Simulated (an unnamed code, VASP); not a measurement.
**Al3GaN4: VASP beside the unnamed code**

```
CELL_PARAMETERS angstrom
5.03769 0.00000 0.00000
0.00000 3.12544 0.00000
-0.00336 0.00000 5.41117
ATOMIC_POSITIONS crystal
Al 0.50010 0.50000 0.16728
Al 0.00076 0.50000 0.83496
Al 0.00089 0.00000 0.33158
Ga 0.49971 0.00000 0.66616
N 0.11014 0.00000 0.66630
N 0.12259 0.50000 0.16717
N 0.62590 0.50000 0.84128
N 0.62351 0.00000 0.32526
```

Alike in both runs: task relaxation of cell and atoms; functional PBEsol; k mesh 6 × 8 × 4; occupations gaussian, width 0.02 eV; no spin polarisation.

|  | VASP | unnamed code |
| --- | --- | --- |
| version | VASP 6.6.1 | unnamed code |
| potentials or method | VASP PAW PBE potentials, release 64 (Al, Ga_d, N) | scalar-relativistic, plane waves, PAW |
| plane-wave cutoff (eV) | 600 | 420 |
| valence electrons in the cell | 42 | 42 |

```tsv
	VASP	unnamed code	unnamed code less VASP
gap on the k mesh at the Fermi level, each at its own relaxed structure (eV)	3.50	3.48	-0.025
relaxed volume (Å³/atom)	10.68	10.69	+0.010
relaxed length of the cell vector where the two differ most in proportion (Å)	5.416	5.418	+0.0018
```

VASP's potentials were made for PBE, not for PBEsol.

Time and hardware:

- unnamed code: 28 s of wall time on 2 threads of an Intel Xeon Platinum 8259CL (Skylake/Cascade Lake), started by `dft run input.yaml --threads 2 --pin off --max-ram 5120MiB --backend cpu --events-out ev --progress --plain --runs-dir out`.

Each run was timed once on a shared host, so it is rough. The unnamed code's time covers its whole relaxation, of 4 steps. The unnamed code was a development build. These times show the scale of the cost.
